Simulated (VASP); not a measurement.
AlBO2:

```
Al B O
1.0
     2.06016   -2.46733    0.00000
     2.06016    2.46733    0.00000
    -1.09810    0.00000    7.56487
Al B O
2 2 4
Direct
  0.90164 0.19749 0.81153
  0.19749 0.90164 0.31153
  0.56152 0.88121 0.00510
  0.88121 0.56152 0.50510
  0.00138 0.69770 0.68579
  0.69770 0.00138 0.18579
  0.22486 0.55056 0.99644
  0.55056 0.22486 0.49644
```

```yaml
Program: VASP 6.6.1
Task: relaxation of cell and atoms
Functional: PBE
Potentials_or_basis: VASP PAW PBE potentials, release 64 (Al, B, O)
Cutoff: 600 eV
k_mesh: 6 × 6 × 2
Occupations: gaussian, width 0.1 eV
Spin: no spin polarisation
```

At the start: pressure 7.8 GPa; volume 9.61 Å³/atom.

Q: How do energy, volume and symmetry change on relaxing?

A: Over 31 steps the energy falls by 51.6 meV/atom and the volume is 10.58 Å³/atom (+10.0 %); space group Cc (No. 9, to 0.1 Å) before and after.

The path:
```
step  energy change (eV)  largest force (eV/Å)  pressure (GPa)  volume (Å³)
   1              0.0000                0.5008            7.81        76.91
   2             -0.0262                1.5791           -5.96        82.20
   3             -0.1119                0.7403           -0.03        79.65
   4             -0.1897                0.8582            0.32        81.96
   5             -0.1922                0.6296            0.18        81.62
   6             -0.2392                0.6969           -0.58        83.04
   7             -0.2394                0.6269           -0.55        82.94
   8             -0.2818                0.2455            0.24        83.68
   9             -0.2840                0.2718            0.50        83.88
  10             -0.3028                0.2482           -0.50        84.45
  11             -0.3159                0.3438           -2.26        85.47
  12             -0.3267                0.2499           -1.79        85.39
  13             -0.3415                0.4563           -0.36        85.16
  14             -0.3561                0.2815           -0.38        84.96
  15             -0.3648                0.4033           -0.38        84.63
  16             -0.3758                0.1896            0.28        84.27
  17             -0.3764                0.1931            0.49        84.15
  18             -0.3835                0.1769            0.38        84.21
  19             -0.3927                0.2778            0.07        84.37
  20             -0.3979                0.1652           -0.59        84.46
  21             -0.3979                0.1961           -0.65        84.47
  22             -0.4040                0.1304           -0.11        84.29
  23             -0.4060                0.1413            0.40        84.12
  24             -0.4084                0.0833            0.35        84.25
  25             -0.4092                0.1883            0.31        84.37
  26             -0.4105                0.0884           -0.01        84.51
  27             -0.4109                0.0570           -0.28        84.64
  28             -0.4115                0.0459           -0.16        84.62
  29             -0.4122                0.0686            0.13        84.59
  30             -0.4122                0.0735            0.18        84.58
  31             -0.4126                0.0309            0.16        84.63
```

Final structure:
```xyz
8
Lattice="2.0808 -2.6333 0.1089 2.0808 2.6333 0.1089 -0.7113 0.0000 7.6853" Properties=species:S:1:pos:R:3 pbc="T T T"
Al    1.8182   -2.0765    6.4179
Al    2.1738    2.0765    2.5753
B     2.9791    0.7108    0.2212
B     2.6234   -0.7108    4.0638
O     2.9199   -0.8190    5.4576
O     3.2755    0.8190    1.6149
O     0.9435    0.5974    7.6541
O     1.2992   -0.5974    3.8114
```

The PBE cell relaxation behind this (8 atoms in its input) took 10 min on one MPI rank of AMD EPYC 9R45 (Zen 5). Command: `mpirun -np 1 vasp_std > vasp.out`. The host was shared with other jobs, which can slow a run.
